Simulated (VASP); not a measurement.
Input of a VASP 6.6.1 run:

INCAR

```
SYSTEM = Be3SbAs
PREC = Accurate
ENCUT = 600
EDIFF = 1E-6
ISMEAR = 0
SIGMA = 0.05
LREAL = .FALSE.
LASPH = .TRUE.
NELM = 120
ALGO = Normal
ISIF = 2
LWAVE = .FALSE.
LCHARG = .TRUE.
LELF = .TRUE.
LVHAR = .TRUE.
NBANDS = 16
GGA_COMPAT = .FALSE.
```

File KPOINTS:

```
regular mesh
0
G
  4 4 4
  0 0 0
```

File POSCAR:

```
Be3SbAs
1.0
    5.3000000000      0.0000000000      0.0000000000
    0.0000000000      5.3000000000      0.0000000000
    0.0000000000      0.0000000000      5.3000000000
As Sb Be
1 1 3
Direct
    0.0000000000      0.0000000000      0.0000000000
    0.5000000000      0.5000000000      0.5000000000
    0.5000000000      0.5000000000      0.0000000000
    0.5000000000      0.0000000000      0.5000000000
    0.0000000000      0.5000000000      0.5000000000
```

Potentials or basis: VASP PAW LDA potentials, release 64 (As, Sb, Be).

Command:

```bash
$ cat potpaw_LDA.64/As/POTCAR potpaw_LDA.64/Sb/POTCAR potpaw_LDA.64/Be/POTCAR > POTCAR
$ mpirun -np 1 vasp_std > vasp.out
```

**Question.** What does it give for the pressure?

**Answer.** -10.7 GPa.

**Question.** Estimate the band gap on the k mesh.

**Answer.** Zero (bands 8 and 9 overlap by 0.27 eV).

Caveat: the cell stands under tension; semilocal functionals underestimate gaps, and a narrow one can read as zero; spin-orbit coupling is left out, which moves the levels of the heavy elements.

Run time: the LDA single point behind this (5 atoms in its input) needed 31 s on one MPI rank of Intel Xeon (Emerald Rapids). The host was shared, so the time is rough.
